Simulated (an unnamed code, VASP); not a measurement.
One calculation of Sr3CuH2, two programs

```xyz
6
Lattice="5.8166 0.0000 0.0000 -2.9083 5.0373 0.0000 0.0000 0.0000 4.9091" Properties=species:S:1:pos:R:3 pbc="T T T"
Sr    2.5071    0.0000    0.0000
Sr   -1.2536    2.1712    0.0000
Sr    1.6547    2.8661    0.0000
Cu    0.0000    0.0000    2.4546
H     0.0000    0.0000    4.0993
H     0.0000    0.0000    0.8099
```

Alike in both runs: task relaxation of cell and atoms; functional PBE; k mesh 3 × 3 × 4; occupations gaussian, width 0.1 eV; no spin polarisation.

```csv
,VASP,unnamed code
version,VASP 6.6.1,unnamed code
potentials or method,"VASP PAW PBE potentials, release 64 (Sr_sv, Cu, H), cutoff 600 eV","scalar-relativistic, plane waves, PAW"
valence electrons in the cell,43,51
```

|  | VASP | unnamed code | unnamed code less VASP |
| --- | --- | --- | --- |
| gap on the k mesh at the Fermi level, each at its own relaxed structure (eV) | none | none | - |
| relaxed volume (Å³/atom) | 35.32 | 35.37 | +0.047 |
| relaxed length of the cell vector where the two differ most in proportion (Å) | 4.651 | 4.625 | -0.0261 |

A gap of «none» marks a metal or a gap that the smearing closes. VASP's potentials hold 43 valence electrons a cell and the unnamed code's 51, so a difference there can come from the potentials and not from the codes.

The k mesh is coarse, so the values compare programs but aren't converged. Noted on VASP's run: the volume moved by over 15 %.

Run times:

|  | VASP | unnamed code |
| --- | --- | --- |
| wall time | not given | 65 s |
| run on | 1 core | 1 thread |
| processor | virtual AMD Turin | Arm Neoverse V2 |
| launch command | `mpirun -np 1 vasp_std > vasp.out` | `dft run input.yaml --threads 1 --pin off --max-ram 2560MiB --backend cpu --events-out ev --progress --plain --runs-dir out` |

Each run was timed once on a shared host, so it is rough. The unnamed code's time covers its whole relaxation, of 13 steps. The unnamed code was a development build. These times show the scale of the cost.
